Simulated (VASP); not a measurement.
# Rb in VASP: notebook

The runs below take Rb through electric field gradients, with PBEsol.

Program: VASP 6.6.1. These are calculated values, not measurements. Logs are shortened: lines on timing, memory, paths and dates and some standing lists are left out, and cuts for length are marked.

### Step 1. The cell of the first run

It takes space group I4/mmm (No. 139, tetragonal). The conventional cell has a = 5.612 Å, b = 5.612 Å, c = 5.724 Å, α = 90.00°, β = 90.00°, γ = 90.00°.

### Step 2. Electric field gradients, PBEsol (zz strain of +2 %)

INCAR reads:

```
PREC = Accurate
ENCUT = 400
EDIFF = 1E-8
ISMEAR = -1
SIGMA = 0.05
LREAL = F
LASPH = T
NELM = 120
ALGO = Normal
ISIF = 2
LWAVE = F
LCHARG = F
GGA = PS
LEFG = T
NBANDS = 10
GGA_COMPAT = F
```

KPOINTS reads:

```
Automatic mesh
0
Gamma
  8 8 8
```

POSCAR reads:

```
Rb
1.0
   -2.8060000000      2.8060000000      2.8621200000
    2.8060000000     -2.8060000000      2.8621200000
    2.8060000000      2.8060000000     -2.8621200000
Rb
1
Direct
    0.0000000000      0.0000000000      0.0000000000
```

Potentials or basis: VASP PAW PBE potentials, release 64 (Rb_sv).

Launch:

```console
> cat potpaw_PBE.64/Rb_sv/POTCAR > POTCAR
> mpirun -np 1 vasp_std > vasp.out
```

OUTCAR:

```text
PREC = Accurate
   ENCUT = 400
   EDIFF = 1E-8
   ISMEAR = -1
   LREAL = F
   LASPH = T
   NELM = 120
   ISIF = 2
   GGA = PS

 ion  position               nearest neighbor table
   1  0.000  0.000  0.000-

  LATTYP: Found a body centered tetragonal cell.
 ALAT       =     5.6120000000
 C/A-ratio  =     1.0200000000

  Lattice vectors:

 A1 = (  -2.8060000000,   2.8060000000,   2.8621200000)
 A2 = (   2.8060000000,  -2.8060000000,   2.8621200000)
 A3 = (   2.8060000000,   2.8060000000,  -2.8621200000)

Analysis of symmetry for initial positions (statically):
=====================================================================
 Subroutine PRICEL returns:
 Original cell was already a primitive cell.

 Routine SETGRP: Setting up the symmetry group for a
 body centered tetragonal supercell.

 Subroutine GETGRP returns: Found 16 space group operations
 (whereof 16 operations were pure point group operations)
 out of a pool of 16 trial point group operations.

The static configuration has the point symmetry D_4h.

Analysis of symmetry for dynamics (positions and initial velocities):
=====================================================================
 Subroutine PRICEL returns:
 Original cell was already a primitive cell.

 Routine SETGRP: Setting up the symmetry group for a
 body centered tetragonal supercell.

 Subroutine GETGRP returns: Found 16 space group operations
 (whereof 16 operations were pure point group operations)
 out of a pool of 16 trial point group operations.

The dynamic configuration has the point symmetry D_4h.

 Subroutine INISYM returns: Found 16 space group operations
 (whereof 16 operations are pure point group operations),
 and found     1 'primitive' translations

----------------------------------------------------------------------------------------

                                     Primitive cell

  volume of cell :      90.1412

  direct lattice vectors                    reciprocal lattice vectors
    -2.806000000  2.806000000  2.862120000     0.000000000  0.178189594  0.174695680
     2.806000000 -2.806000000  2.862120000     0.178189594  0.000000000  0.174695680
     2.806000000  2.806000000 -2.862120000     0.178189594  0.178189594  0.000000000

  length of vectors
     4.892750034  4.892750034  4.892750034     0.249539800  0.249539800  0.251998140

  position of ions in fractional coordinates (direct lattice)
     0.000000000  0.000000000  0.000000000

  ion indices of the primitive-cell ions
   primitive index   ion index
                 1           1

----------------------------------------------------------------------------------------

 KPOINTS: Automatic mesh

Automatic generation of k-mesh.
 Grid dimensions read from file:
 generate k-points for:    8    8    8

 Generating k-lattice:

  Cartesian coordinates                     Fractional coordinates (reciprocal lattice)
     0.000000000  0.022273699  0.021836960     0.125000000  0.000000000  0.000000000
     0.022273699  0.000000000  0.021836960     0.000000000  0.125000000  0.000000000
     0.022273699  0.022273699  0.000000000     0.000000000  0.000000000  0.125000000

  Length of vectors
     0.031192475  0.031192475  0.031499768

  Shift w.r.t. Gamma in fractional coordinates (k-lattice)
     0.000000000  0.000000000  0.000000000

 Subroutine IBZKPT returns following result:
 ===========================================

 Found     59 irreducible k-points:

 Following reciprocal coordinates:
            Coordinates               Weight
  0.000000  0.000000  0.000000      1.000000
  0.125000  0.000000  0.000000      8.000000
  0.250000  0.000000  0.000000      8.000000
  0.375000  0.000000  0.000000      8.000000
  0.500000  0.000000  0.000000      4.000000
  0.125000  0.125000  0.000000      8.000000
[... 16 lines left out ...]
  0.250000  0.125000  0.125000     16.000000
  0.375000  0.125000  0.125000      8.000000
 [... further k-points ...]
   k-points           NKPTS =     59   k-points in BZ     NKDIM =     59   number of bands    NBANDS=     10
   number of dos      NEDOS =    301   number of ions     NIONS =      1
   total plane-waves  NPLWV =  32768
   dimension x,y,z NGX =    32 NGY =   32 NGZ =   32
   dimension x,y,z NGXF=    64 NGYF=   64 NGZF=   64
   ions per type =               1
   NGX,Y,Z   is equivalent  to a cutoff of  10.87, 10.87, 10.87 a.u.
   NGXF,Y,Z  is equivalent  to a cutoff of  21.75, 21.75, 21.75 a.u.
 SYSTEM =  unknown system
   PREC   = accura    normal or accurate (medium, high low for compatibility)
   ISTART =      0    job   : 0-new  1-cont  2-samecut
   ICHARG =      2    charge: 1-file 2-atom 10-const
   ISPIN  =      1    spin polarized calculation?
   LNONCOLLINEAR =      F non collinear calculations
   LSORBIT =      F    spin-orbit coupling
   LASPH  =      T    aspherical Exc in radial PAW
   ENCUT  =  400.0 eV  29.40 Ry    5.42 a.u.   7.98  7.98  7.98*2*pi/ulx,y,z
   NELM   =    120;   NELMIN=  2; NELMDL= -5     # of ELM steps
   EDIFF  = 0.1E-07   stopping-criterion for ELM
   LREAL  =      F    real-space projection
   EDIFFG = 0.1E-06   stopping-criterion for IOM
   NSW    =      0    number of steps for IOM
   IBRION =     -1    ionic relax: 0-MD 1-quasi-New 2-CG
   NFREE  =      0    steps in history (QN), initial steepest desc. (CG)
   ISIF   =      2    stress and relaxation
   ISYM   =      2    0-nonsym 1-usesym 2-fastsym
   POTIM  = 0.5000    time-step for ionic-motion
   TEBEG  =    0.0;   TEEND  =   0.0 temperature during run
   PSTRESS=    0.0 pullay stress
   NELECT =       9.0000    total number of electrons
   NUPDOWN=      -1.0000    fix difference up-down
   EMIN   =  10.00;   EMAX   =-10.00  energy-range for DOS
   EFERMI =   0.00;   METHOD = LEGACY
   ISMEAR =    -1;   SIGMA  =   0.05  broadening in eV -4-tet -1-fermi 0-gaus
   EFERMI_NEDOS =   21; number of points for ismear=-14 and -15
   IALGO  =     38    algorithm
   IMIX   =      4    mixing-type and parameters
     AMIX     =   0.40;   BMIX     =  1.00
     AMIX_MAG =   1.60;   BMIX_MAG =  1.00
  volume/ion in A,a.u.               =      90.14       608.30
  Fermi-wavevector in a.u.,A,eV,Ry     =   0.759477  1.435203  7.847912  0.576805
  Thomas-Fermi vector in A             =   1.858280
   LORBIT       =      0    0 simple, 1 ext, 2 COOP (PROOUT), +10 PAW based schemes
   GGA     = PS    functional components
   LHFCALC =     F    Hartree Fock is set to
   AEXX    =    0.0000 exact exchange contribution
   IVDW    =     0    specifies the selected vdW correction
   LEPSILON=     F    determine dielectric tensor
   LRPA    =     F    only Hartree local field effects (RPA)
 non-spin polarized calculation
  energy-cutoff  :      400.00
  volume of cell :       90.14
 maximum number of plane-waves:      1662
   NGX = 15   NGY = 15   NGZ = 15

 number of electron       9.0000001 magnetization

 Free energy of the ion-electron system (eV)
  ---------------------------------------------------
  ext. energy  EPLUGINS =         0.00000000
  ---------------------------------------------------
  free energy    TOTEN  =        -1.02267570 eV

  energy without entropy =       -1.01207466  energy(sigma->0) =       -1.01737518

 E-fermi :  -0.0136     XC(G=0):  -5.5441

 val. band max:       -0.0419617357   @ k =   0.5000   0.2500  -0.0000
 cond. band min:       0.0264727637   @ k =   0.3750   0.1250   0.0000
 fundamental gap:      0.0684344994
 Fermi energy:        -0.0136383419

 k-point     1 :       0.0000    0.0000    0.0000
  band No.  band energies     occupation
      1     -28.8842      2.00000
      2     -12.9303      2.00000
      3     -12.9303      2.00000
      4     -12.9302      2.00000
      5      -2.0197      2.00000
      6       3.6248      0.00000
      7       3.6248      0.00000
      8       3.7246      0.00000
      9       4.5393      0.00000
     10       4.6798      0.00000

 k-point     2 :       0.1250    0.0000    0.0000
  band No.  band energies     occupation
      1     -28.8836      2.00000
      2     -12.9452      2.00000
      3     -12.9351      2.00000
      4     -12.9302      2.00000
      5      -1.8357      2.00000
      6       3.3105      0.00000
      7       3.4348      0.00000
      8       3.8502      0.00000
      9       4.3112      0.00000
     10       4.5836      0.00000
[... 274 lines left out ...]
 k-point    24 :       0.3750    0.1250    0.1250
  band No.  band energies     occupation
      1     -28.8797      2.00000
      2     -13.0148      2.00000
      3     -12.9713      2.00000
      4     -12.9439      2.00000
      5       0.5835      0.00001
      6       0.8588      0.00000
      7       1.9972      0.00000
      8       3.6427      0.00000
      9       5.1213      0.00000
     10       5.2769      0.00000

 [... further k-points ...]

------------------------ aborting loop because EDIFF is reached ----------------------------------------

  FORCE on cell =-STRESS in cart. coord.  units (eV):
  Direction    XX          YY          ZZ          XY          YZ          ZX
  --------------------------------------------------------------------------------------
  -------------------------------------------------------------------------------------
  Total       -0.0646962     -0.0646962     -0.0569413      0.0000000      0.0000000      0.0000000
  in kB       -1.1499165     -1.1499165     -1.0120802      0.0000000      0.0000000      0.0000000
  external PRESSURE =      -1.1039711 kB  Pullay stress =       0.0000000 kB

 VOLUME and BASIS-vectors are now :
 -----------------------------------------------------------------------------
  energy-cutoff  :      400.00
  volume of cell :       90.14
      direct lattice vectors                 reciprocal lattice vectors
    -2.806000000  2.806000000  2.862120000     0.000000000  0.178189594  0.174695680
     2.806000000 -2.806000000  2.862120000     0.178189594  0.000000000  0.174695680
     2.806000000  2.806000000 -2.862120000     0.178189594  0.178189594  0.000000000

 POSITION                                       TOTAL-FORCE (eV/Angst)
 -----------------------------------------------------------------------------------
      0.00000      0.00000      0.00000         0.000000      0.000000      0.000000
 -----------------------------------------------------------------------------------
    total drift:                                0.000000      0.000000     -0.000000

  FREE ENERGIE OF THE ION-ELECTRON SYSTEM (eV)
  ---------------------------------------------------
  free  energy   TOTEN  =        -1.0226756984 eV

  energy  without entropy=       -1.0120746582  energy(sigma->0) =       -1.01737518

 Electric field gradients (V/A^2)
---------------------------------------------------------------------
 ion       V_xx      V_yy      V_zz      V_xy      V_xz      V_yz
---------------------------------------------------------------------
   1       0.120     0.120    -0.241     0.000     0.000     0.000
---------------------------------------------------------------------

 Electric field gradients after diagonalization (V/A^2)
 (convention: |V_zz| > |V_xx| > |V_yy|)
----------------------------------------------------------------------
 ion       V_xx      V_yy      V_zz     asymmetry (V_yy - V_xx)/ V_zz
----------------------------------------------------------------------
   1       0.120     0.120    -0.241       0.001
----------------------------------------------------------------------

           NMR quadrupolar parameters

 Cq : quadrupolar parameter    Cq=e*Q*V_zz/h
 eta: asymmetry parameters     (V_yy - V_xx)/ V_zz
 Q  : nuclear electric quadrupole moment in mb (millibarn)
----------------------------------------------------------------------
 ion       Cq(MHz)       eta       Q (mb)
----------------------------------------------------------------------
   1      -0.001       0.001       1.000
----------------------------------------------------------------------
```

It took 20 s on 1 thread of Intel Xeon 8481C, shared host; peak memory 0.18 GiB.

What came out:

```
Free energy                             : -1.0227 eV
Pressure                                : -0.1 GPa
Band gap on the k mesh                  : zero (an odd number of electrons rules out a gap without spin polarisation)
Largest electric field gradient by atom : Rb -0.24 V/Å²
```

Caveat: the cell differs from its parent crystal (zz strain of +2 %); without QUAD_EFG the Cq values of the log hold for a quadrupole moment of 1 mb, not for the nuclei; the PAW data sets were made with another functional, which shifts forces and pressure a little.

### Step 3. Electric field gradients, PBEsol (equal xy, yz and zx shear strains of -2 %)

INCAR reads:

```
SYSTEM = Rb
PREC = Accurate ; ENCUT = 400
EDIFF = 1E-8 ; ISMEAR = -1
SIGMA = 0.05 ; LREAL = .False.
LASPH = .True. ; NELM = 120
ALGO = Normal ; ISIF = 2
LWAVE = .False. ; LCHARG = .False.
GGA = PS ; LEFG = .True.
NBANDS = 10 ; GGA_COMPAT = .False.
```

KPOINTS reads:

```
regular mesh
0
Gamma
  8 8 8
  0 0 0
```

POSCAR reads:

```
Rb
1.0
   -2.8621200000      2.8060000000      2.8060000000
    2.8060000000     -2.8621200000      2.8060000000
    2.8060000000      2.8060000000     -2.8621200000
Rb
1
Direct
    0.0000000000      0.0000000000      0.0000000000
```

Potentials or basis: VASP PAW PBE potentials, release 64 (Rb_sv).

Launch:

```console
> cat potpaw_PBE.64/Rb_sv/POTCAR > POTCAR
> mpirun -np 1 vasp_std > vasp.out
```

OUTCAR:

```text
SYSTEM = Rb
   PREC = Accurate
   ENCUT = 400
   EDIFF = 1E-8
   ISMEAR = -1
   LREAL = .False.
   LASPH = .True.
   NELM = 120
   ISIF = 2
   GGA = PS

 ion  position               nearest neighbor table
   1  0.000  0.000  0.000-

  LATTYP: Found a trigonal (rhomboedric) cell.
 ALAT       =     4.8927500339
 COS(alpha) =    -0.3420602552

  Lattice vectors:

 A1 = (  -2.8621200000,   2.8060000000,   2.8060000000)
 A2 = (   2.8060000000,  -2.8621200000,   2.8060000000)
 A3 = (   2.8060000000,   2.8060000000,  -2.8621200000)

Analysis of symmetry for initial positions (statically):
=====================================================================
 Subroutine PRICEL returns:
 Original cell was already a primitive cell.

 Routine SETGRP: Setting up the symmetry group for a
[... 494 lines left out ...]
  external PRESSURE =      -0.5737510 kB  Pullay stress =       0.0000000 kB

 VOLUME and BASIS-vectors are now :
 -----------------------------------------------------------------------------
  energy-cutoff  :      400.00
  volume of cell :       88.35
      direct lattice vectors                 reciprocal lattice vectors
    -2.862120000  2.806000000  2.806000000     0.003600517  0.180025857  0.180025857
     2.806000000 -2.862120000  2.806000000     0.180025857  0.003600517  0.180025857
     2.806000000  2.806000000 -2.862120000     0.180025857  0.180025857  0.003600517

 POSITION                                       TOTAL-FORCE (eV/Angst)
 -----------------------------------------------------------------------------------
      0.00000      0.00000      0.00000        -0.000000      0.000000     -0.000000
 -----------------------------------------------------------------------------------
    total drift:                                0.000000      0.000000      0.000000

  FREE ENERGIE OF THE ION-ELECTRON SYSTEM (eV)
  ---------------------------------------------------
  free  energy   TOTEN  =        -1.0231267136 eV

  energy  without entropy=       -1.0127421160  energy(sigma->0) =       -1.01793441

 Electric field gradients (V/A^2)
---------------------------------------------------------------------
 ion       V_xx      V_yy      V_zz      V_xy      V_xz      V_yz
---------------------------------------------------------------------
   1       0.000    -0.000     0.000     1.002     1.002     1.002
---------------------------------------------------------------------

 Electric field gradients after diagonalization (V/A^2)
 (convention: |V_zz| > |V_xx| > |V_yy|)
----------------------------------------------------------------------
 ion       V_xx      V_yy      V_zz     asymmetry (V_yy - V_xx)/ V_zz
----------------------------------------------------------------------
   1      -1.002    -1.002     2.004       0.000
----------------------------------------------------------------------

           NMR quadrupolar parameters

 Cq : quadrupolar parameter    Cq=e*Q*V_zz/h
 eta: asymmetry parameters     (V_yy - V_xx)/ V_zz
 Q  : nuclear electric quadrupole moment in mb (millibarn)
----------------------------------------------------------------------
 ion       Cq(MHz)       eta       Q (mb)
----------------------------------------------------------------------
   1       0.005       0.000       1.000
----------------------------------------------------------------------
```

Run time: 14 s. Hardware: 1 thread of Intel Xeon 8481C, shared host; peak memory 0.18 GiB.

Results:

```
Free energy                             : -1.0231 eV
Pressure                                : -0.1 GPa
Band gap on the k mesh                  : zero (an odd number of electrons rules out a gap without spin polarisation)
Largest electric field gradient by atom : Rb +2.0 V/Å²
```

Electric field gradients, principal values (V/Å²):
```
atom   least  middle  greatest (by size)
1 Rb  -1.002  -1.002               2.004
```

Caveat: the cell differs from its parent crystal (equal xy, yz and zx shear strains of -2 %); without QUAD_EFG the Cq values of the log hold for a quadrupole moment of 1 mb, not for the nuclei; the PAW data sets were made with another functional, which shifts forces and pressure a little.

The gap in the log of VASP goes by the Fermi energy; the results here count the filled bands.